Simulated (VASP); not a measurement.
# GaN (P6_3mc) in VASP: further runs

The runs below take GaN through single point, with BLYP.

Everything below comes from runs of VASP 6.6.1. Logs are shortened: lines on timing, memory, paths and dates and some standing lists are left out, and cuts for length are marked.

## 1. The cell of the first run

It takes space group P6_3mc (No. 186, hexagonal). The conventional cell has a = 3.207 Å, b = 3.207 Å, c = 5.232 Å, α = 90.00°, β = 90.00°, γ = 120.00°. Ga (site symmetry 3m) has 4 N at 1.96 to 1.97 Å within 2.6 Å. N (site symmetry 3m) has 4 Ga at 1.96 to 1.97 Å within 2.6 Å.

## 2. Single point, BLYP (11.65 Å³/atom)

File INCAR:

```
AGGAC    = 1.0          
AGGAX    = 1.0          
ALDAC    = 0.0          
ALDAX    = 1.0          
ALGO     = Normal         # electronic algorithm
EDIFF    = 1E-6           # SCF threshold, eV
ENCUT    = 600            # plane-wave cutoff, eV
GGA      = B5             # functional
GGA_COMPAT= False        
ISIF     = 2              # what is computed and relaxed
ISMEAR   = 0              # smearing method
LASPH    = True           # aspherical terms in the spheres
LCHARG   = False          # write CHGCAR
LREAL    = False          # projectors in reciprocal space
LWAVE    = False          # write WAVECAR
NBANDS   = 26             # bands
NELM     = 120            # most SCF steps
PREC     = Accurate       # precision mode
SIGMA    = 0.05           # smearing width, eV
```

File KPOINTS:

```
k-points
0
Gamma
  8 8 6
```

File POSCAR:

```
GaN
1.0
    3.2074843634      0.0000000001      0.0000000000
   -1.6037421818      2.7777629409      0.0000000000
    0.0000000000      0.0000000000      5.2324652002
Ga N
2 2
Direct
    0.3333333333      0.6666666667     -0.0006675952
    0.6666666667      0.3333333333      0.4993324048
    0.3333333333      0.6666666667      0.3756675952
    0.6666666667      0.3333333333      0.8756675952
```

Potentials or basis: VASP PAW PBE potentials, release 64 (Ga_d, N).

The run is started by

```sh
> cat potpaw_PBE.64/Ga_d/POTCAR potpaw_PBE.64/N/POTCAR > POTCAR
> mpirun -np 1 vasp_std > vasp.out
```

OUTCAR:

```text
EDIFF = 1E-6
   ENCUT = 600
   GGA = B5
   ISIF = 2
   ISMEAR = 0
   LASPH = True
   LREAL = False
   NELM = 120
   PREC = Accurate

 ion  position               nearest neighbor table
   1  0.333  0.667  0.999-   4 1.96   4 1.96   4 1.96   3 1.97
   2  0.667  0.333  0.499-   3 1.96   3 1.96   3 1.96   4 1.97
   3  0.333  0.667  0.376-   2 1.96   2 1.96   2 1.96   1 1.97
   4  0.667  0.333  0.876-   1 1.96   1 1.96   1 1.96   2 1.97

  LATTYP: Found a hexagonal cell.
 ALAT       =     3.2074843634
 C/A-ratio  =     1.6313299170

  Lattice vectors:

 A1 = (   3.2074843634,   0.0000000001,   0.0000000000)
 A2 = (  -1.6037421818,   2.7777629409,   0.0000000000)
 A3 = (   0.0000000000,   0.0000000000,   5.2324652002)

Analysis of symmetry for initial positions (statically):
=====================================================================
 Subroutine PRICEL returns:
 Original cell was already a primitive cell.

 Routine SETGRP: Setting up the symmetry group for a
 hexagonal supercell.

 Subroutine GETGRP returns: Found 12 space group operations
 (whereof  6 operations were pure point group operations)
 out of a pool of 24 trial point group operations.

The static configuration has the point symmetry C_3v.
 The point group associated with its full space group is C_6v.

Analysis of symmetry for dynamics (positions and initial velocities):
=====================================================================
 Subroutine PRICEL returns:
 Original cell was already a primitive cell.

 Routine SETGRP: Setting up the symmetry group for a
 hexagonal supercell.

 Subroutine GETGRP returns: Found 12 space group operations
 (whereof  6 operations were pure point group operations)
 out of a pool of 24 trial point group operations.

The dynamic configuration has the point symmetry C_3v.
 The point group associated with its full space group is C_6v.

 Subroutine INISYM returns: Found 12 space group operations
 (whereof  6 operations are pure point group operations),
 and found     1 'primitive' translations

----------------------------------------------------------------------------------------

                                     Primitive cell

  volume of cell :      46.6193

  direct lattice vectors                    reciprocal lattice vectors
     3.207484363  0.000000000  0.000000000     0.311770811  0.180000961  0.000000000
    -1.603742182  2.777762941  0.000000000    -0.000000000  0.360001923  0.000000000
     0.000000000  0.000000000  5.232465200     0.000000000  0.000000000  0.191114506

  length of vectors
     3.207484363  3.207484363  5.232465200     0.360001923  0.360001923  0.191114506

  position of ions in fractional coordinates (direct lattice)
     0.333333333  0.666666667  0.999332405
     0.666666667  0.333333333  0.499332405
     0.333333333  0.666666667  0.375667595
     0.666666667  0.333333333  0.875667595

  ion indices of the primitive-cell ions
   primitive index   ion index
                 1           1
                 2           2
                 3           3
                 4           4

----------------------------------------------------------------------------------------

 KPOINTS: k-points

Automatic generation of k-mesh.
 Grid dimensions read from file:
 generate k-points for:    8    8    6

 Generating k-lattice:

  Cartesian coordinates                     Fractional coordinates (reciprocal lattice)
     0.038971351  0.022500120  0.000000000     0.125000000  0.000000000  0.000000000
    -0.000000000  0.045000240  0.000000000     0.000000000  0.125000000  0.000000000
     0.000000000  0.000000000  0.031852418     0.000000000  0.000000000  0.166666667

  Length of vectors
     0.045000240  0.045000240  0.031852418

  Shift w.r.t. Gamma in fractional coordinates (k-lattice)
     0.000000000  0.000000000  0.000000000

 Subroutine IBZKPT returns following result:
 ===========================================

 Found     40 irreducible k-points:

 Following reciprocal coordinates:
            Coordinates               Weight
  0.000000  0.000000  0.000000      1.000000
  0.125000  0.000000  0.000000      6.000000
  0.250000  0.000000  0.000000      6.000000
  0.375000  0.000000  0.000000      6.000000
  0.500000  0.000000  0.000000      3.000000
  0.125000  0.125000  0.000000      6.000000
[... 16 lines left out ...]
  0.250000  0.000000  0.333333     12.000000
  0.375000  0.000000  0.333333     12.000000
 [... further k-points ...]
   k-points           NKPTS =     40   k-points in BZ     NKDIM =     40   number of bands    NBANDS=     26
   number of dos      NEDOS =    301   number of ions     NIONS =      4
   total plane-waves  NPLWV =  32928
   dimension x,y,z NGX =    28 NGY =   28 NGZ =   42
   dimension x,y,z NGXF=    56 NGYF=   56 NGZF=   84
   ions per type =               2   2
   NGX,Y,Z   is equivalent  to a cutoff of  14.51, 14.51, 13.34 a.u.
   NGXF,Y,Z  is equivalent  to a cutoff of  29.03, 29.03, 26.69 a.u.
 SYSTEM =  unknown system
   PREC   = accura    normal or accurate (medium, high low for compatibility)
   ISTART =      0    job   : 0-new  1-cont  2-samecut
   ICHARG =      2    charge: 1-file 2-atom 10-const
   ISPIN  =      1    spin polarized calculation?
   LNONCOLLINEAR =      F non collinear calculations
   LSORBIT =      F    spin-orbit coupling
   LASPH  =      T    aspherical Exc in radial PAW
   ENCUT  =  600.0 eV  44.10 Ry    6.64 a.u.   6.41  6.41 10.45*2*pi/ulx,y,z
   NELM   =    120;   NELMIN=  2; NELMDL= -5     # of ELM steps
   EDIFF  = 0.1E-05   stopping-criterion for ELM
   LREAL  =      F    real-space projection
   EDIFFG = 0.1E-04   stopping-criterion for IOM
   NSW    =      0    number of steps for IOM
   IBRION =     -1    ionic relax: 0-MD 1-quasi-New 2-CG
   NFREE  =      0    steps in history (QN), initial steepest desc. (CG)
   ISIF   =      2    stress and relaxation
   ISYM   =      2    0-nonsym 1-usesym 2-fastsym
   POTIM  = 0.5000    time-step for ionic-motion
   TEBEG  =    0.0;   TEEND  =   0.0 temperature during run
   PSTRESS=    0.0 pullay stress
   NELECT =      36.0000    total number of electrons
   NUPDOWN=      -1.0000    fix difference up-down
   EMIN   =  10.00;   EMAX   =-10.00  energy-range for DOS
   EFERMI =   0.00;   METHOD = LEGACY
   ISMEAR =     0;   SIGMA  =   0.05  broadening in eV -4-tet -1-fermi 0-gaus
   EFERMI_NEDOS =   21; number of points for ismear=-14 and -15
   IALGO  =     38    algorithm
   IMIX   =      4    mixing-type and parameters
     AMIX     =   0.40;   BMIX     =  1.00
     AMIX_MAG =   1.60;   BMIX_MAG =  1.00
  volume/ion in A,a.u.               =      11.65        78.65
  Fermi-wavevector in a.u.,A,eV,Ry     =   1.501944  2.838262 30.692495  2.255835
  Thomas-Fermi vector in A             =   2.613249
   LORBIT       =      0    0 simple, 1 ext, 2 COOP (PROOUT), +10 PAW based schemes
   GGA     = B5    functional components
   LHFCALC =     F    Hartree Fock is set to
   AEXX    =    0.0000 exact exchange contribution
   IVDW    =     0    specifies the selected vdW correction
   LEPSILON=     F    determine dielectric tensor
   LRPA    =     F    only Hartree local field effects (RPA)
 non-spin polarized calculation
 Gauss-broadening in eV      SIGMA  =   0.05
  energy-cutoff  :      600.00
  volume of cell :       46.62
 maximum number of plane-waves:      1578
 NGX is ok and might be reduce to    28

 number of electron      36.0000001 magnetization

 Free energy of the ion-electron system (eV)
  ---------------------------------------------------
  ext. energy  EPLUGINS =         0.00000000
  ---------------------------------------------------
  free energy    TOTEN  =       -21.99195601 eV

  energy without entropy =      -21.99195601  energy(sigma->0) =      -21.99195601

 E-fermi :   5.7178     XC(G=0): -11.0041

 val. band max:        5.5011576406   @ k =   0.0000   0.0000   0.0000
 cond. band min:       7.3478553394   @ k =   0.0000   0.0000   0.0000
 fundamental gap:      1.8466976988
 Fermi energy:         5.7177952247

 k-point     1 :       0.0000    0.0000    0.0000
  band No.  band energies     occupation
      1     -10.2246      2.00000
      2      -9.4561      2.00000
      3      -8.0309      2.00000
      4      -8.0155      2.00000
      5      -8.0155      2.00000
      6      -7.9588      2.00000
[... 18 lines left out ...]
     25      17.0555      0.00000
     26      17.0555      0.00000

 k-point     2 :       0.1250    0.0000    0.0000
  band No.  band energies     occupation
      1     -10.0869      2.00000
      2      -9.4249      2.00000
      3      -8.0145      2.00000
      4      -7.9956      2.00000
      5      -7.9617      2.00000
      6      -7.9385      2.00000
[... 18 lines left out ...]
     25      16.6121      0.00000
     26      17.3642      0.00000

 k-point     3 :       0.2500    0.0000    0.0000
  band No.  band energies     occupation
      1      -9.7770      2.00000
      2      -9.3672      2.00000
      3      -7.9784      2.00000
      4      -7.9605      2.00000
      5      -7.8978      2.00000
      6      -7.8641      2.00000
[... 18 lines left out ...]
     25      16.9536      0.00000
     26      18.0571      0.00000

 k-point     4 :       0.3750    0.0000    0.0000
  band No.  band energies     occupation
      1      -9.5337      2.00000
      2      -9.3321      2.00000
      3      -7.9645      2.00000
      4      -7.9471      2.00000
      5      -7.8645      2.00000
      6      -7.8134      2.00000
[... 18 lines left out ...]
     25      17.4948      0.00000
     26      18.5346      0.00000
[... 496 lines left out ...]
      1      -9.8440      2.00000
      2      -9.5057      2.00000
      3      -7.9956      2.00000
      4      -7.9853      2.00000
      5      -7.9646      2.00000
      6      -7.9526      2.00000
[... 18 lines left out ...]
     25      16.1180      0.00000
     26      16.6840      0.00000

 k-point    23 :       0.2500    0.0000    0.3333
  band No.  band energies     occupation
      1      -9.6090      2.00000
      2      -9.4056      2.00000
      3      -7.9718      2.00000
      4      -7.9377      2.00000
      5      -7.9311      2.00000
      6      -7.8893      2.00000
[... 18 lines left out ...]
     25      16.5172      0.00000
     26      17.4685      0.00000

 k-point    24 :       0.3750    0.0000    0.3333
  band No.  band energies     occupation
      1      -9.4400      2.00000
      2      -9.3411      2.00000
      3      -7.9736      2.00000
      4      -7.9214      2.00000
      5      -7.9079      2.00000
      6      -7.8328      2.00000
[... 18 lines left out ...]
     25      16.7331      0.00000
     26      18.1740      0.00000

 [... further k-points ...]
[... 5 lines left out ...]
  --------------------------------------------------------------------------------------
  -------------------------------------------------------------------------------------
  Total        2.3767496      2.3767496      2.3629376     -0.0000000      0.0000000      0.0000000
  in kB       81.6822945     81.6822945     81.2076164     -0.0000000      0.0000000      0.0000000
  external PRESSURE =      81.5240685 kB  Pullay stress =       0.0000000 kB

 VOLUME and BASIS-vectors are now :
 -----------------------------------------------------------------------------
  energy-cutoff  :      600.00
  volume of cell :       46.62
      direct lattice vectors                 reciprocal lattice vectors
     3.207484363  0.000000000  0.000000000     0.311770811  0.180000961  0.000000000
    -1.603742182  2.777762941  0.000000000    -0.000000000  0.360001923  0.000000000
     0.000000000  0.000000000  5.232465200     0.000000000  0.000000000  0.191114506

 POSITION                                       TOTAL-FORCE (eV/Angst)
 -----------------------------------------------------------------------------------
     -0.00000      1.85184      5.22897        -0.000000     -0.000000      0.001161
      1.60374      0.92592      2.61274         0.000000      0.000000      0.001161
     -0.00000      1.85184      1.96567        -0.000000      0.000000     -0.001161
      1.60374      0.92592      4.58190         0.000000     -0.000000     -0.001161
 -----------------------------------------------------------------------------------
    total drift:                                0.000000      0.000000      0.000078

  FREE ENERGIE OF THE ION-ELECTRON SYSTEM (eV)
  ---------------------------------------------------
  free  energy   TOTEN  =       -21.9919560099 eV

  energy  without entropy=      -21.9919560099  energy(sigma->0) =      -21.99195601
```

It took 70 s on 1 thread of Intel Xeon 8481C, shared host; peak memory 0.2 GiB.

Results:

| Quantity | Value |
| --- | --- |
| Free energy | -21.9920 eV |
| Pressure | 8.2 GPa |
| Band gap on the k mesh | 1.85 eV |

Caveat: the cell stands under pressure; the PAW data sets were made with another functional, which shifts forces and pressure a little.

## 3. Single point, BLYP (12.38 Å³/atom)

This run uses another cell than the first one, of 12.38 Å³/atom.

File INCAR:

```
SYSTEM = GaN
AGGAC = 1.0
AGGAX = 1.0
ALDAC = 0.0
ALDAX = 1.0
ALGO = Normal
EDIFF = 1E-6
ENCUT = 600
GGA = B5
GGA_COMPAT = .False.
ISIF = 2
ISMEAR = 0
LASPH = .True.
LCHARG = .False.
LREAL = .False.
LWAVE = .False.
NBANDS = 26
NELM = 120
PREC = Accurate
SIGMA = 0.05
```

File KPOINTS:

```
k-points
0
Gamma
  8 8 6
  0 0 0
```

File POSCAR:

```
GaN
1.0
    3.2733094988      0.0000000001      0.0000000000
   -1.6366547495      2.8347691803      0.0000000000
    0.0000000000      0.0000000000      5.3381434658
Ga N
2 2
Direct
    0.3333333333      0.6666666667     -0.0007345833
    0.6666666667      0.3333333333      0.4992654167
    0.3333333333      0.6666666667      0.3757345833
    0.6666666667      0.3333333333      0.8757345833
```

Potentials or basis: VASP PAW PBE potentials, release 64 (Ga_d, N).

The run is started by

```sh
> cat potpaw_PBE.64/Ga_d/POTCAR potpaw_PBE.64/N/POTCAR > POTCAR
> mpirun -np 1 vasp_std > vasp.out
```

It took 2.3 min on 1 thread of Intel Xeon 8481C, shared host; peak memory 0.21 GiB.

The run converged. Its results:

| Property | Result |
| --- | --- |
| Free energy | -22.0476 eV |
| Pressure | -2.0 GPa |
| Largest force | 0.005 eV/Å |
| Band gap on the k mesh | 1.43 eV |

Forces on the atoms (eV/Å):
```
Ga   0.000  0.000 -0.005
Ga   0.000  0.000 -0.005
N    0.000  0.000  0.005
N    0.000  0.000  0.005
```

Stress tensor (GPa, compression positive):
```
-2.07  0.00  0.00
 0.00 -2.07  0.00
 0.00  0.00 -1.99
```

Levels at points of the mesh, in eV from the valence-band top:
```tsv
k point	band 15	band 16	band 17	band 18	band 19	band 20	band 21	band 22
(0.00, 0.00, 0.00)	-0.92	-0.04	0.00	0.00	1.43	3.76	8.80	9.45
(0.50, 0.00, 0.00)	-3.79	-2.44	-1.92	-0.90	4.95	5.04	6.00	7.88
(0.00, 0.00, 0.50)	-0.47	-0.47	-0.47	-0.47	3.76	3.76	8.12	8.12
(0.50, 0.00, 0.50)	-1.73	-1.73	-1.72	-1.72	4.25	4.25	7.25	7.25
```

Caveat: the PAW data sets were made with another functional, which shifts forces and pressure a little. As with any semilocal functional, this BLYP gap is likely too small.
